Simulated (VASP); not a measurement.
# HgS (P3_221) in VASP: further runs

The runs below take HgS through relaxation of the atoms, with LDA.

All numbers are computed with VASP 6.6.1; they aren't measurements. Logs are shortened: lines on timing, memory, paths and dates and some standing lists are left out, and cuts for length are marked.

## Step 1: The cell of the first run

The structure is trigonal, space group P3_221 (No. 154). Conventional cell: a = 4.016 Å, b = 4.016 Å, c = 9.237 Å, α = 90.00°, β = 90.00°, γ = 120.00°. Within 3.1 Å of Hg (site symmetry 2) lie 4 S at 2.38 to 2.90 Å. S (site symmetry 2) has 4 Hg at 2.38 to 2.90 Å within 3.1 Å.

## Step 2: Relaxation of the atoms, LDA (volume scaled by 0.985)

The input, INCAR:

```
SYSTEM = HgS
PREC = Accurate
ENCUT = 450
EDIFF = 1E-7
ISMEAR = 0
SIGMA = 0.01
LREAL = .False.
LASPH = .True.
NELM = 120
ALGO = Normal
ISIF = 2
LWAVE = .False.
LCHARG = .False.
GGA = CA
IBRION = 2
NSW = 100
EDIFFG = -0.002
GGA_COMPAT = .False.
NELMIN = 4
```

The input, KPOINTS:

```
Automatic mesh
0
Gamma
  6 6 2
  0 0 0
```

The input, POSCAR:

```
HgS
1.0
    4.0157817378      0.0000000000      0.0000000000
   -2.0078908689      3.4777690010      0.0000000000
    0.0000000000      0.0000000000      9.2372974539
Hg S
3 3
Direct
    0.6885285228      0.0000000000      0.6666666667
    0.0000000000      0.6885285228      0.3333333333
    0.3114714772      0.3114714772      0.0000000000
    0.5173642894      0.0000000000      0.1666666667
    0.0000000000      0.5173642894      0.8333333333
    0.4826357106      0.4826357106      0.5000000000
```

Potentials or basis: VASP PAW LDA potentials, release 64 (Hg, S).

Started as:

```sh
$ cat potpaw_LDA.64/Hg/POTCAR potpaw_LDA.64/S/POTCAR > POTCAR
$ mpirun -np 1 vasp_std > vasp.out
```

OUTCAR:

```text
SYSTEM = HgS
   PREC = Accurate
   ENCUT = 450
   EDIFF = 1E-7
   ISMEAR = 0
   LREAL = .False.
   LASPH = .True.
   NELM = 120
   ISIF = 2
   GGA = CA
   IBRION = 2
   NSW = 100
   EDIFFG = -0.002
   NELMIN = 4

 ion  position               nearest neighbor table
   1  0.689  0.000  0.667-   5 2.38   6 2.38   5 2.90   6 2.90   5 3.18   6 3.18   3 3.76   2 3.76

   2  0.000  0.689  0.333-   4 2.38   6 2.38   4 2.90   6 2.90   4 3.18   6 3.18   3 3.76   1 3.76

   3  0.311  0.311  0.000-   5 2.38   4 2.38   5 2.90   4 2.90   4 3.18   5 3.18   1 3.76   2 3.76

   4  0.517  0.000  0.167-   2 2.38   3 2.38   2 2.90   3 2.90   2 3.18   3 3.18
   5  0.000  0.517  0.833-   1 2.38   3 2.38   1 2.90   3 2.90   1 3.18   3 3.18
   6  0.483  0.483  0.500-   2 2.38   1 2.38   2 2.90   1 2.90   1 3.18   2 3.18

  LATTYP: Found a hexagonal cell.
 ALAT       =     4.0157817378
 C/A-ratio  =     2.3002488823

  Lattice vectors:

 A1 = (   4.0157817378,   0.0000000000,   0.0000000000)
 A2 = (  -2.0078908689,   3.4777690010,   0.0000000000)
 A3 = (   0.0000000000,   0.0000000000,   9.2372974539)

Analysis of symmetry for initial positions (statically):
=====================================================================
 Subroutine PRICEL returns:
 Original cell was already a primitive cell.

 Routine SETGRP: Setting up the symmetry group for a
 hexagonal supercell.

 Subroutine GETGRP returns: Found  6 space group operations
 (whereof  2 operations were pure point group operations)
 out of a pool of 24 trial point group operations.

The static configuration has the point symmetry C_2 .
 The point group associated with its full space group is D_3 .

Analysis of symmetry for dynamics (positions and initial velocities):
=====================================================================
 Subroutine PRICEL returns:
 Original cell was already a primitive cell.

 Routine SETGRP: Setting up the symmetry group for a
 hexagonal supercell.

 Subroutine GETGRP returns: Found  6 space group operations
 (whereof  2 operations were pure point group operations)
 out of a pool of 24 trial point group operations.

The dynamic configuration has the point symmetry C_2 .
 The point group associated with its full space group is D_3 .

 Subroutine INISYM returns: Found  6 space group operations
 (whereof  2 operations are pure point group operations),
 and found     1 'primitive' translations

----------------------------------------------------------------------------------------

                                     Primitive cell

  volume of cell :     129.0077

  direct lattice vectors                    reciprocal lattice vectors
     4.015781738  0.000000000  0.000000000     0.249017518  0.143770331  0.000000000
    -2.007890869  3.477769001  0.000000000     0.000000000  0.287540662  0.000000000
     0.000000000  0.000000000  9.237297454     0.000000000  0.000000000  0.108256772

  length of vectors
     4.015781738  4.015781738  9.237297454     0.287540662  0.287540662  0.108256772

  position of ions in fractional coordinates (direct lattice)
     0.688528523  0.000000000  0.666666667
     0.000000000  0.688528523  0.333333333
     0.311471477  0.311471477  0.000000000
     0.517364289  0.000000000  0.166666667
     0.000000000  0.517364289  0.833333333
     0.482635711  0.482635711  0.500000000

  ion indices of the primitive-cell ions
   primitive index   ion index
                 1           1
                 2           2
                 3           3
                 4           4
                 5           5
                 6           6

----------------------------------------------------------------------------------------

 KPOINTS: Automatic mesh

Automatic generation of k-mesh.
 Grid dimensions read from file:
 generate k-points for:    6    6    2

 Generating k-lattice:

  Cartesian coordinates                     Fractional coordinates (reciprocal lattice)
     0.041502920  0.023961722  0.000000000     0.166666667  0.000000000  0.000000000
     0.000000000  0.047923444  0.000000000     0.000000000  0.166666667  0.000000000
     0.000000000  0.000000000  0.054128386     0.000000000  0.000000000  0.500000000

  Length of vectors
     0.047923444  0.047923444  0.054128386

  Shift w.r.t. Gamma in fractional coordinates (k-lattice)
     0.000000000  0.000000000  0.000000000

 Subroutine IBZKPT returns following result:
 ===========================================

 Found     14 irreducible k-points:

 Following reciprocal coordinates:
            Coordinates               Weight
  0.000000  0.000000  0.000000      1.000000
  0.166667  0.000000  0.000000      6.000000
  0.333333  0.000000  0.000000      6.000000
  0.500000  0.000000  0.000000      3.000000
  0.166667  0.166667  0.000000      6.000000
  0.333333  0.166667  0.000000     12.000000
  0.333333  0.333333  0.000000      2.000000
  0.000000  0.000000  0.500000      1.000000
  0.166667  0.000000  0.500000      6.000000
  0.333333  0.000000  0.500000      6.000000
  0.500000  0.000000  0.500000      3.000000
  0.166667  0.166667  0.500000      6.000000
  0.333333  0.166667  0.500000     12.000000
  0.333333  0.333333  0.500000      2.000000
   k-points           NKPTS =     14   k-points in BZ     NKDIM =     14   number of bands    NBANDS=     32
   number of dos      NEDOS =    301   number of ions     NIONS =      6
   total plane-waves  NPLWV =  50176
   dimension x,y,z NGX =    28 NGY =   28 NGZ =   64
   dimension x,y,z NGXF=    56 NGYF=   56 NGZF=  128
   ions per type =               3   3
   NGX,Y,Z   is equivalent  to a cutoff of  11.59, 11.59, 11.52 a.u.
   NGXF,Y,Z  is equivalent  to a cutoff of  23.18, 23.18, 23.04 a.u.
 SYSTEM =  HgS
   PREC   = accura    normal or accurate (medium, high low for compatibility)
   ISTART =      0    job   : 0-new  1-cont  2-samecut
   ICHARG =      2    charge: 1-file 2-atom 10-const
   ISPIN  =      1    spin polarized calculation?
   LNONCOLLINEAR =      F non collinear calculations
   LSORBIT =      F    spin-orbit coupling
   LASPH  =      T    aspherical Exc in radial PAW
   ENCUT  =  450.0 eV  33.07 Ry    5.75 a.u.   6.95  6.95 15.98*2*pi/ulx,y,z
   NELM   =    120;   NELMIN=  4; NELMDL= -5     # of ELM steps
   EDIFF  = 0.1E-06   stopping-criterion for ELM
   LREAL  =      F    real-space projection
   EDIFFG = -.2E-02   stopping-criterion for IOM
   NSW    =    100    number of steps for IOM
   IBRION =      2    ionic relax: 0-MD 1-quasi-New 2-CG
   NFREE  =      1    steps in history (QN), initial steepest desc. (CG)
   ISIF   =      2    stress and relaxation
   ISYM   =      2    0-nonsym 1-usesym 2-fastsym
   POTIM  = 0.5000    time-step for ionic-motion
   TEBEG  =    0.0;   TEEND  =   0.0 temperature during run
   PSTRESS=    0.0 pullay stress
   NELECT =      54.0000    total number of electrons
   NUPDOWN=      -1.0000    fix difference up-down
   EMIN   =  10.00;   EMAX   =-10.00  energy-range for DOS
   EFERMI =   0.00;   METHOD = LEGACY
   ISMEAR =     0;   SIGMA  =   0.01  broadening in eV -4-tet -1-fermi 0-gaus
   EFERMI_NEDOS =   21; number of points for ismear=-14 and -15
   IALGO  =     38    algorithm
   IMIX   =      4    mixing-type and parameters
     AMIX     =   0.40;   BMIX     =  1.00
     AMIX_MAG =   1.60;   BMIX_MAG =  1.00
  volume/ion in A,a.u.               =      21.50       145.10
  Fermi-wavevector in a.u.,A,eV,Ry     =   1.224619  2.314193 20.404529  1.499691
  Thomas-Fermi vector in A             =   2.359687
   LORBIT       =      0    0 simple, 1 ext, 2 COOP (PROOUT), +10 PAW based schemes
   GGA     = CA    functional components
   LHFCALC =     F    Hartree Fock is set to
   AEXX    =    0.0000 exact exchange contribution
   IVDW    =     0    specifies the selected vdW correction
   LEPSILON=     F    determine dielectric tensor
   LRPA    =     F    only Hartree local field effects (RPA)
 conjugate gradient relaxation of ions
 non-spin polarized calculation
 Gauss-broadening in eV      SIGMA  =   0.01
  energy-cutoff  :      450.00
  volume of cell :      129.01
 maximum number of plane-waves:      2820
 NGX is ok and might be reduce to    28
   NGX = 13   NGY = 13   NGZ = 31

--------------------------------------- Ionic step        1  -------------------------------------------

 number of electron      54.0000007 magnetization

 Free energy of the ion-electron system (eV)
  ---------------------------------------------------
  ext. energy  EPLUGINS =         0.00000000
  ---------------------------------------------------
  free energy    TOTEN  =       -17.83311638 eV

  energy without entropy =      -17.83311638  energy(sigma->0) =      -17.83311638

------------------------ aborting loop because EDIFF is reached ----------------------------------------

  FORCE on cell =-STRESS in cart. coord.  units (eV):
  Direction    XX          YY          ZZ          XY          YZ          ZX
  --------------------------------------------------------------------------------------
  -------------------------------------------------------------------------------------
  Total        1.5923263      1.5923263      1.9847126      0.0000000      0.0000000      0.0000000
  in kB       19.7754732     19.7754732     24.6486106      0.0000000      0.0000000      0.0000000
  external PRESSURE =      21.3998523 kB  Pullay stress =       0.0000000 kB
[... 101 lines left out ...]
  FREE ENERGIE OF THE ION-ELECTRON SYSTEM (eV)
  ---------------------------------------------------
  free  energy   TOTEN  =       -17.8456936250 eV

  energy  without entropy=      -17.8456936250  energy(sigma->0) =      -17.84569363

[... ionic steps 4 to 7 ...]

--------------------------------------- Ionic step        8  -------------------------------------------

 number of electron      53.9999994 magnetization

------------------------ aborting loop because EDIFF is reached ----------------------------------------

  FORCE on cell =-STRESS in cart. coord.  units (eV):
  Direction    XX          YY          ZZ          XY          YZ          ZX
  --------------------------------------------------------------------------------------
  -------------------------------------------------------------------------------------
  Total        0.6448479      0.6448479      0.8394865      0.0000000     -0.0000000      0.0000000
  in kB        8.0085169      8.0085169     10.4257790      0.0000000     -0.0000000      0.0000000
  external PRESSURE =       8.8142709 kB  Pullay stress =       0.0000000 kB
[... 65 lines left out ...]
  energy  without entropy=      -17.8494149075  energy(sigma->0) =      -17.84941491

--------------------------------------- Ionic step       10  -------------------------------------------

 number of electron      53.9999994 magnetization

 Free energy of the ion-electron system (eV)
  ---------------------------------------------------
  ext. energy  EPLUGINS =         0.00000000
  ---------------------------------------------------
  free energy    TOTEN  =       -17.84941582 eV

  energy without entropy =      -17.84941582  energy(sigma->0) =      -17.84941582

 E-fermi :   3.1588     XC(G=0): -10.6279

 val. band max:        3.0999789956   @ k =   0.0000   0.0000   0.5000
 cond. band min:       3.9805030566   @ k =   0.0000   0.0000   0.0000
 fundamental gap:      0.8805240610
 Fermi energy:         3.1588347968

 k-point     1 :       0.0000    0.0000    0.0000
  band No.  band energies     occupation
      1     -10.5754      2.00000
      2      -9.5374      2.00000
      3      -9.5374      2.00000
      4      -4.3756      2.00000
      5      -4.3756      2.00000
      6      -4.0129      2.00000
[... 512 lines left out ...]
  FREE ENERGIE OF THE ION-ELECTRON SYSTEM (eV)
  ---------------------------------------------------
  free  energy   TOTEN  =       -17.8494158183 eV

  energy  without entropy=      -17.8494158183  energy(sigma->0) =      -17.84941582

 reached required accuracy - stopping structural energy minimisation
```

It took 2.2 min on 1 thread of AMD EPYC 9R45 (Zen 5), shared host; peak memory 0.17 GiB.

What came out:

- Free energy: -17.8494 eV
- Energy gained by relaxing: 2.7 meV/atom
- Ionic steps: 10
- Pressure after relaxing: 0.9 GPa
- Band gap on the k mesh: 0.88 eV, indirect (least direct gap 0.92 eV)

The path:
```
step  energy change (eV)  largest force (eV/Å)  pressure (GPa)
   1              0.0000                0.2294            2.14
   2             -0.0065                0.1550            1.82
   3             -0.0126                0.0562            1.14
   4             -0.0126                0.0576            1.09
   5             -0.0133                0.0521            1.07
   6             -0.0149                0.0349            1.01
   7             -0.0163                0.0025            0.89
   8             -0.0163                0.0021            0.88
   9             -0.0163                0.0023            0.88
  10             -0.0163                0.0008            0.86
```

Final structure:
```
CELL_PARAMETERS angstrom
4.01578 0.00000 0.00000
-2.00789 3.47777 0.00000
0.00000 0.00000 9.23730
ATOMIC_POSITIONS crystal
Hg 0.67615 0.00000 0.66667
Hg 0.00000 0.67615 0.33333
Hg 0.32385 0.32385 0.00000
S 0.52802 0.00000 0.16667
S 0.00000 0.52802 0.83333
S 0.47198 0.47198 0.50000
```

Caveat: spin-orbit coupling is left out, which moves the levels of the heavy elements.

## Step 3: Relaxation of the atoms, LDA (volume scaled by 1.015)

The input, INCAR:

```
SYSTEM = HgS
PREC = Accurate ; ENCUT = 450
EDIFF = 1E-7 ; ISMEAR = 0
SIGMA = 0.01 ; LREAL = .FALSE.
LASPH = .TRUE. ; NELM = 120
ALGO = Normal ; ISIF = 2
LWAVE = .FALSE. ; LCHARG = .FALSE.
GGA = CA ; IBRION = 2
NSW = 100 ; EDIFFG = -0.002
GGA_COMPAT = .FALSE. ; NELMIN = 4
```

The input, KPOINTS:

```
Automatic mesh
0
G
  6 6 2
  0 0 0
```

POSCAR, as its differences from that of step 2:

```diff
@@ -2,5 +2,5 @@
 1.0
-    4.0157817378      0.0000000000      0.0000000000
-   -2.0078908689      3.4777690010      0.0000000000
-    0.0000000000      0.0000000000      9.2372974539
+    4.0561440578      0.0000000000      0.0000000000
+   -2.0280720289      3.5127237955      0.0000000000
+    0.0000000000      0.0000000000      9.3301408353
 Hg S
```

Potentials or basis: VASP PAW LDA potentials, release 64 (Hg, S).

Started as:

```sh
$ cat potpaw_LDA.64/Hg/POTCAR potpaw_LDA.64/S/POTCAR > POTCAR
$ mpirun -np 1 vasp_std > vasp.out
```

OUTCAR:

```text
SYSTEM = HgS
   PREC = Accurate
   ENCUT = 450
   EDIFF = 1E-7
   ISMEAR = 0
   LREAL = .FALSE.
   LASPH = .TRUE.
   NELM = 120
   ISIF = 2
   GGA = CA
   IBRION = 2
   NSW = 100
   EDIFFG = -0.002
   NELMIN = 4

 ion  position               nearest neighbor table
   1  0.689  0.000  0.667-   5 2.40   6 2.40   5 2.93   6 2.93   5 3.21   6 3.21   3 3.80   2 3.80

   2  0.000  0.689  0.333-   4 2.40   6 2.40   4 2.93   6 2.93   4 3.21   6 3.21   3 3.80   1 3.80

   3  0.311  0.311  0.000-   5 2.40   4 2.40   5 2.93   4 2.93   4 3.21   5 3.21   1 3.80   2 3.80

   4  0.517  0.000  0.167-   2 2.40   3 2.40   2 2.93   3 2.93   2 3.21   3 3.21
   5  0.000  0.517  0.833-   1 2.40   3 2.40   1 2.93   3 2.93   1 3.21   3 3.21
   6  0.483  0.483  0.500-   2 2.40   1 2.40   2 2.93   1 2.93   1 3.21   2 3.21

[... 192 lines left out ...]
  -------------------------------------------------------------------------------------
  Total       -0.2791265     -0.2791265     -0.2638797      0.0000000     -0.0000000      0.0000000
  in kB       -3.3640783     -3.3640783     -3.1803214      0.0000000     -0.0000000      0.0000000
  external PRESSURE =      -3.3028260 kB  Pullay stress =       0.0000000 kB
[... 227 lines left out ...]
--------------------------------------- Ionic step        7  -------------------------------------------

 number of electron      53.9999997 magnetization

 Free energy of the ion-electron system (eV)
  ---------------------------------------------------
  ext. energy  EPLUGINS =         0.00000000
  ---------------------------------------------------
  free energy    TOTEN  =       -17.85565657 eV

  energy without entropy =      -17.85565657  energy(sigma->0) =      -17.85565657

 E-fermi :   2.8315     XC(G=0): -10.4734

 val. band max:        2.7715865896   @ k =   0.0000   0.0000   0.5000
 cond. band min:       3.7466177331   @ k =   0.0000   0.0000   0.0000
 fundamental gap:      0.9750311434
 Fermi energy:         2.8314798563

 k-point     1 :       0.0000    0.0000    0.0000
  band No.  band energies     occupation
      1     -10.7393      2.00000
      2      -9.7322      2.00000
      3      -9.7321      2.00000
      4      -4.6224      2.00000
      5      -4.6224      2.00000
      6      -4.2235      2.00000
[... 512 lines left out ...]
  FREE ENERGIE OF THE ION-ELECTRON SYSTEM (eV)
  ---------------------------------------------------
  free  energy   TOTEN  =       -17.8556565665 eV

  energy  without entropy=      -17.8556565665  energy(sigma->0) =      -17.85565657

 reached required accuracy - stopping structural energy minimisation
```

CONTCAR:

```text
HgS
   1.00000000000000
     4.0561440578000001    0.0000000000000000    0.0000000000000000
    -2.0280720289000000    3.5127237954999999    0.0000000000000000
     0.0000000000000000    0.0000000000000000    9.3301408352999999
  Hg              S
     3     3
Direct
     0.6864012812336178    0.0000000000000000    0.6666666667000030
     0.0000000000000000    0.6864012812336178    0.3333333332999970
     0.3135987187663822    0.3135987187663822    0.0000000000000000
     0.5176641203939347    0.0000000000000000    0.1666666667000030
     0.0000000000000000    0.5176641203939347    0.8333333332999970
     0.4823358796060653    0.4823358796060653    0.5000000000000000

  0.00000000E+00  0.00000000E+00  0.00000000E+00
  0.00000000E+00  0.00000000E+00  0.00000000E+00
  0.00000000E+00  0.00000000E+00  0.00000000E+00
  0.00000000E+00  0.00000000E+00  0.00000000E+00
  0.00000000E+00  0.00000000E+00  0.00000000E+00
  0.00000000E+00  0.00000000E+00  0.00000000E+00
```

Wall time 89 s (1 thread of AMD EPYC 9R45 (Zen 5), shared host); peak memory 0.17 GiB.

Results:

```
Free energy               : -17.8557 eV
Energy gained by relaxing : 0.0 meV/atom
Ionic steps               : 7
Pressure after relaxing   : -0.4 GPa
Band gap on the k mesh    : 0.97 eV, indirect (least direct gap 0.99 eV)
```

The path:
| step | energy change (eV) | largest force (eV/Å) | pressure (GPa) |
| --- | --- | --- | --- |
| 1 | 0.0000 | 0.0099 | -0.33 |
| 2 | 0.0000 | 0.0094 | -0.33 |
| 3 | 0.0000 | 0.0072 | -0.33 |
| 4 | -0.0001 | 0.0080 | -0.32 |
| 5 | -0.0001 | 0.0101 | -0.32 |
| 6 | -0.0001 | 0.0071 | -0.34 |
| 7 | -0.0001 | 0.0004 | -0.38 |

Final structure:
```yaml
crystal:
  lattice:
    - [4.05614, 0.00000, 0.00000]
    - [-2.02807, 3.51272, 0.00000]
    - [0.00000, 0.00000, 9.33014]
  atoms:
    - { symbol: Hg, position: [0.68640, 0.00000, 0.66667] }
    - { symbol: Hg, position: [0.00000, 0.68640, 0.33333] }
    - { symbol: Hg, position: [0.31360, 0.31360, 0.00000] }
    - { symbol: S, position: [0.51766, 0.00000, 0.16667] }
    - { symbol: S, position: [0.00000, 0.51766, 0.83333] }
    - { symbol: S, position: [0.48234, 0.48234, 0.50000] }
```

Levels at points of the mesh, in eV from the valence-band top:
```
           k point  band 23  band 24  band 25  band 26  band 27  band 28  band 29  band 30  band 31  band 32
(0.00, 0.00, 0.00)    -1.46    -1.30    -0.40    -0.02    -0.02     0.98     3.07     3.07     4.92     4.92
(0.50, 0.00, 0.00)    -2.57    -2.28    -1.27    -0.84    -0.73     1.35     2.63     2.83     3.37     5.55
(0.00, 0.00, 0.50)    -1.37    -1.37    -0.05     0.00     0.00     1.98     1.98     2.77     4.69     5.80
(0.50, 0.00, 0.50)    -2.34    -1.93    -1.89    -0.81    -0.74     1.65     2.26     3.01     4.02     5.09
```

Caveat: spin-orbit coupling is left out, which moves the levels of the heavy elements. A k mesh can miss the band edges.
